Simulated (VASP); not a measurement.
# Se (P3_121) in VASP: further runs

The runs below take Se through single point, with PBEsol.

Everything below comes from runs of VASP 6.6.1. Logs are shortened: lines on timing, memory, paths and dates and some standing lists are left out, and cuts for length are marked.

## 1. The cell of the first run

The structure is trigonal, space group P3_121 (No. 152). Conventional cell: a = 4.424 Å, b = 4.424 Å, c = 5.019 Å, α = 90.00°, β = 90.00°, γ = 120.00°. Se (site symmetry 2) has 2 Se at 2.40 Å within 3.2 Å.

## 2. Single point, PBEsol

Contents of INCAR:

```
  PREC = Accurate
  ENCUT = 500
  EDIFF = 1E-6
  ISMEAR = 0
  SIGMA = 0.01
  LREAL = F
  LASPH = T
  NELM = 120
  ALGO = Normal
  ISIF = 2
  LWAVE = F
  LCHARG = F
  GGA = PS
  NBANDS = 16
  GGA_COMPAT = F
```

Contents of KPOINTS:

```
regular mesh
0
Gamma
  5 5 4
```

Contents of POSCAR:

```
Se
1.0
    4.4236565890      0.0000000000      0.0000000000
   -2.2118282945      3.8309988641      0.0000000000
    0.0000000000      0.0000000000      5.0187864228
Se
3
Direct
    0.2254000000      0.0000000000      0.3333333333
    0.0000000000      0.2254000000      0.6666666667
    0.7746000000      0.7746000000      0.0000000000
```

Potentials or basis: VASP PAW PBE potentials, release 64 (Se).

Run with:

```console
$ cat potpaw_PBE.64/Se/POTCAR > POTCAR
$ mpirun -np 1 vasp_std > vasp.out
```

OUTCAR:

```text
PREC = Accurate
   ENCUT = 500
   EDIFF = 1E-6
   ISMEAR = 0
   LREAL = F
   LASPH = T
   NELM = 120
   ISIF = 2
   GGA = PS

 ion  position               nearest neighbor table
   1  0.225  0.000  0.333-   3 2.40   2 2.40
   2  0.000  0.225  0.667-   3 2.40   1 2.40
   3  0.775  0.775  0.000-   2 2.40   1 2.40

  LATTYP: Found a hexagonal cell.
 ALAT       =     4.4236565890
 C/A-ratio  =     1.1345334616

  Lattice vectors:

 A1 = (   4.4236565890,   0.0000000000,   0.0000000000)
 A2 = (  -2.2118282945,   3.8309988641,   0.0000000000)
 A3 = (   0.0000000000,   0.0000000000,   5.0187864228)

Analysis of symmetry for initial positions (statically):
=====================================================================
 Subroutine PRICEL returns:
 Original cell was already a primitive cell.

 Routine SETGRP: Setting up the symmetry group for a
 hexagonal supercell.

 Subroutine GETGRP returns: Found  6 space group operations
 (whereof  2 operations were pure point group operations)
 out of a pool of 24 trial point group operations.

The static configuration has the point symmetry C_2 .
 The point group associated with its full space group is D_3 .

Analysis of symmetry for dynamics (positions and initial velocities):
=====================================================================
 Subroutine PRICEL returns:
 Original cell was already a primitive cell.

 Routine SETGRP: Setting up the symmetry group for a
 hexagonal supercell.

 Subroutine GETGRP returns: Found  6 space group operations
 (whereof  2 operations were pure point group operations)
 out of a pool of 24 trial point group operations.

The dynamic configuration has the point symmetry C_2 .
 The point group associated with its full space group is D_3 .

 Subroutine INISYM returns: Found  6 space group operations
 (whereof  2 operations are pure point group operations),
 and found     1 'primitive' translations

----------------------------------------------------------------------------------------

                                     Primitive cell

  volume of cell :      85.0535

  direct lattice vectors                    reciprocal lattice vectors
     4.423656589  0.000000000  0.000000000     0.226057331  0.130514265  0.000000000
    -2.211828295  3.830998864  0.000000000     0.000000000  0.261028529  0.000000000
     0.000000000  0.000000000  5.018786423     0.000000000  0.000000000  0.199251356

  length of vectors
     4.423656589  4.423656485  5.018786423     0.261028523  0.261028529  0.199251356

  position of ions in fractional coordinates (direct lattice)
     0.225400000  0.000000000  0.333333333
     1.000000000  0.225400000  0.666666667
     0.774600000  0.774600000  0.000000000

  ion indices of the primitive-cell ions
   primitive index   ion index
                 1           1
                 2           2
                 3           3

----------------------------------------------------------------------------------------

 KPOINTS: regular mesh

Automatic generation of k-mesh.
 Grid dimensions read from file:
 generate k-points for:    5    5    4

 Generating k-lattice:

  Cartesian coordinates                     Fractional coordinates (reciprocal lattice)
     0.045211466  0.026102853  0.000000000     0.200000000 -0.000000000  0.000000000
     0.000000000  0.052205706  0.000000000     0.000000000  0.200000000  0.000000000
     0.000000000  0.000000000  0.049812839     0.000000000  0.000000000  0.250000000

  Length of vectors
     0.052205705  0.052205706  0.049812839

  Shift w.r.t. Gamma in fractional coordinates (k-lattice)
     0.000000000  0.000000000  0.000000000

 Subroutine IBZKPT returns following result:
 ===========================================

 Found     17 irreducible k-points:

 Following reciprocal coordinates:
            Coordinates               Weight
  0.000000  0.000000  0.000000      1.000000
  0.200000  0.000000  0.000000      6.000000
  0.400000  0.000000  0.000000      6.000000
  0.200000  0.200000  0.000000      6.000000
  0.400000  0.200000  0.000000      6.000000
  0.000000  0.000000  0.250000      2.000000
[... 9 lines left out ...]
  0.200000  0.200000  0.500000      6.000000
  0.400000  0.200000  0.500000      6.000000
   k-points           NKPTS =     17   k-points in BZ     NKDIM =     17   number of bands    NBANDS=     16
   number of dos      NEDOS =    301   number of ions     NIONS =      3
   total plane-waves  NPLWV =  40960
   dimension x,y,z NGX =    32 NGY =   32 NGZ =   40
   dimension x,y,z NGXF=    64 NGYF=   64 NGZF=   80
   ions per type =               3
   NGX,Y,Z   is equivalent  to a cutoff of  12.03, 12.03, 13.25 a.u.
   NGXF,Y,Z  is equivalent  to a cutoff of  24.05, 24.05, 26.50 a.u.
 SYSTEM =  unknown system
   PREC   = accura    normal or accurate (medium, high low for compatibility)
   ISTART =      0    job   : 0-new  1-cont  2-samecut
   ICHARG =      2    charge: 1-file 2-atom 10-const
   ISPIN  =      1    spin polarized calculation?
   LNONCOLLINEAR =      F non collinear calculations
   LSORBIT =      F    spin-orbit coupling
   LASPH  =      T    aspherical Exc in radial PAW
   ENCUT  =  500.0 eV  36.75 Ry    6.06 a.u.   8.07  8.07  9.15*2*pi/ulx,y,z
   NELM   =    120;   NELMIN=  2; NELMDL= -5     # of ELM steps
   EDIFF  = 0.1E-05   stopping-criterion for ELM
   LREAL  =      F    real-space projection
   EDIFFG = 0.1E-04   stopping-criterion for IOM
   NSW    =      0    number of steps for IOM
   IBRION =     -1    ionic relax: 0-MD 1-quasi-New 2-CG
   NFREE  =      0    steps in history (QN), initial steepest desc. (CG)
   ISIF   =      2    stress and relaxation
   ISYM   =      2    0-nonsym 1-usesym 2-fastsym
   POTIM  = 0.5000    time-step for ionic-motion
   TEBEG  =    0.0;   TEEND  =   0.0 temperature during run
   PSTRESS=    0.0 pullay stress
   NELECT =      18.0000    total number of electrons
   NUPDOWN=      -1.0000    fix difference up-down
   EMIN   =  10.00;   EMAX   =-10.00  energy-range for DOS
   EFERMI =   0.00;   METHOD = LEGACY
   ISMEAR =     0;   SIGMA  =   0.01  broadening in eV -4-tet -1-fermi 0-gaus
   EFERMI_NEDOS =   21; number of points for ismear=-14 and -15
   IALGO  =     38    algorithm
   IMIX   =      4    mixing-type and parameters
     AMIX     =   0.40;   BMIX     =  1.00
     AMIX_MAG =   1.60;   BMIX_MAG =  1.00
  volume/ion in A,a.u.               =      28.35       191.32
  Fermi-wavevector in a.u.,A,eV,Ry     =   0.975592  1.843602 12.949753  0.951780
  Thomas-Fermi vector in A             =   2.106144
   LORBIT       =      0    0 simple, 1 ext, 2 COOP (PROOUT), +10 PAW based schemes
   GGA     = PS    functional components
   LHFCALC =     F    Hartree Fock is set to
   AEXX    =    0.0000 exact exchange contribution
   IVDW    =     0    specifies the selected vdW correction
   LEPSILON=     F    determine dielectric tensor
   LRPA    =     F    only Hartree local field effects (RPA)
 non-spin polarized calculation
 Gauss-broadening in eV      SIGMA  =   0.01
  energy-cutoff  :      500.00
  volume of cell :       85.05
 maximum number of plane-waves:      2176
   NGX = 17   NGY = 17   NGZ = 19

 number of electron      18.0000000 magnetization

 Free energy of the ion-electron system (eV)
  ---------------------------------------------------
  ext. energy  EPLUGINS =         0.00000000
  ---------------------------------------------------
  free energy    TOTEN  =       -11.46975677 eV

  energy without entropy =      -11.46975677  energy(sigma->0) =      -11.46975677

 E-fermi :   2.1873     XC(G=0):  -8.8684

 val. band max:        2.1416806559   @ k =   0.4000   0.2000   0.5000
 cond. band min:       3.3349237658   @ k =   0.0000   0.0000   0.5000
 fundamental gap:      1.1932431098
 Fermi energy:         2.1873125151

 k-point     1 :       0.0000    0.0000    0.0000
  band No.  band energies     occupation
      1     -13.3768      2.00000
      2      -9.4641      2.00000
      3      -9.4641      2.00000
      4      -1.5592      2.00000
      5      -1.5592      2.00000
      6      -1.4240      2.00000
[... 8 lines left out ...]
     15       8.6106      0.00000
     16      10.5179      0.00000

 k-point     2 :       0.2000    0.0000    0.0000
  band No.  band energies     occupation
      1     -13.2380      2.00000
      2      -9.5943      2.00000
      3      -9.4542      2.00000
      4      -2.3045      2.00000
      5      -1.9297      2.00000
      6      -1.2718      2.00000
[... 8 lines left out ...]
     15       9.6003      0.00000
     16      10.6254      0.00000

 k-point     3 :       0.4000    0.0000    0.0000
  band No.  band energies     occupation
      1     -12.9763      2.00000
      2      -9.8688      2.00000
      3      -9.4370      2.00000
      4      -2.7303      2.00000
      5      -2.3130      2.00000
      6      -1.2241      2.00000
[... 8 lines left out ...]
     15      11.1575      0.00000
     16      11.9478      0.00000

 k-point     4 :       0.2000    0.2000    0.0000
  band No.  band energies     occupation
      1     -13.0322      2.00000
      2      -9.7470      2.00000
      3      -9.5057      2.00000
      4      -2.5839      2.00000
      5      -2.4099      2.00000
      6      -1.0895      2.00000
[... 8 lines left out ...]
     15      10.3584      0.00000
     16      11.4104      0.00000
[... 191 lines left out ...]
 k-point    15 :       0.4000    0.0000    0.5000
  band No.  band energies     occupation
      1     -12.0309      2.00000
      2     -11.9067      2.00000
      3      -8.2514      2.00000
      4      -3.3843      2.00000
      5      -2.0341      2.00000
      6      -1.8575      2.00000
[... 8 lines left out ...]
     15      10.5063      0.00000
     16      11.0174      0.00000

 k-point    16 :       0.2000    0.2000    0.5000
  band No.  band energies     occupation
      1     -12.0452      2.00000
      2     -11.9741      2.00000
      3      -8.1365      2.00000
      4      -3.1663      2.00000
      5      -2.1294      2.00000
      6      -1.9928      2.00000
[... 8 lines left out ...]
     15      10.2071      0.00000
     16      10.8885      0.00000

 k-point    17 :       0.4000    0.2000    0.5000
  band No.  band energies     occupation
      1     -11.9457      2.00000
      2     -11.8642      2.00000
      3      -8.3902      2.00000
      4      -3.3956      2.00000
      5      -2.4375      2.00000
      6      -2.3651      2.00000
[... 8 lines left out ...]
     15      10.8008      0.00000
     16      10.9550      0.00000

------------------------ aborting loop because EDIFF is reached ----------------------------------------

  FORCE on cell =-STRESS in cart. coord.  units (eV):
  Direction    XX          YY          ZZ          XY          YZ          ZX
  --------------------------------------------------------------------------------------
  -------------------------------------------------------------------------------------
  Total       -0.9687081     -0.9687081     -0.8028114      0.0000000      0.0000000     -0.0000000
  in kB      -18.2478368    -18.2478356    -15.1227910      0.0000000      0.0000000     -0.0000000
  external PRESSURE =     -17.2061545 kB  Pullay stress =       0.0000000 kB

 VOLUME and BASIS-vectors are now :
 -----------------------------------------------------------------------------
  energy-cutoff  :      500.00
  volume of cell :       85.05
      direct lattice vectors                 reciprocal lattice vectors
     4.423656589  0.000000000  0.000000000     0.226057331  0.130514265  0.000000000
    -2.211828295  3.830998864  0.000000000     0.000000000  0.261028529  0.000000000
     0.000000000  0.000000000  5.018786423     0.000000000  0.000000000  0.199251356

 POSITION                                       TOTAL-FORCE (eV/Angst)
 -----------------------------------------------------------------------------------
      0.99709      0.00000      1.67293        -0.059716      0.000000      0.000000
     -0.49855      0.86351      3.34586         0.029858     -0.051716     -0.000000
      1.71328      2.96749      0.00000         0.029858      0.051716     -0.000000
 -----------------------------------------------------------------------------------
    total drift:                                0.000001      0.000001     -0.000000

  FREE ENERGIE OF THE ION-ELECTRON SYSTEM (eV)
  ---------------------------------------------------
  free  energy   TOTEN  =       -11.4697567746 eV

  energy  without entropy=      -11.4697567746  energy(sigma->0) =      -11.46975677
```

Run time: 23 s. Hardware: 1 thread of Intel Xeon 8481C, shared host; peak memory 0.19 GiB.

Results:

* Free energy: -11.4698 eV
* Pressure: -1.7 GPa
* Largest force: 0.060 eV/Å
* Band gap on the k mesh: 1.19 eV (least direct gap 1.25 eV)

Forces in eV/Å, atoms in the order of the input:
```
Se  -0.060  0.000  0.000
Se   0.030 -0.052  0.000
Se   0.030  0.052  0.000
```

Stress tensor (GPa, compression positive):
```
-1.82  0.00  0.00
 0.00 -1.82  0.00
 0.00  0.00 -1.51
```

Levels at points of the mesh, in eV from the valence-band top:
| k point | band 7 | band 8 | band 9 | band 10 | band 11 | band 12 |
| --- | --- | --- | --- | --- | --- | --- |
| (0.00, 0.00, 0.00) | -1.88 | -1.88 | -0.32 | 1.82 | 1.82 | 2.15 |
| (0.00, 0.00, 0.50) | -1.41 | -1.41 | -1.00 | 1.19 | 1.19 | 1.28 |

Caveat: the PAW data sets were made with another functional, which shifts forces and pressure a little. A hybrid or GW would open this gap; PBEsol tends to underestimate it.

[end of part 1 of 3]
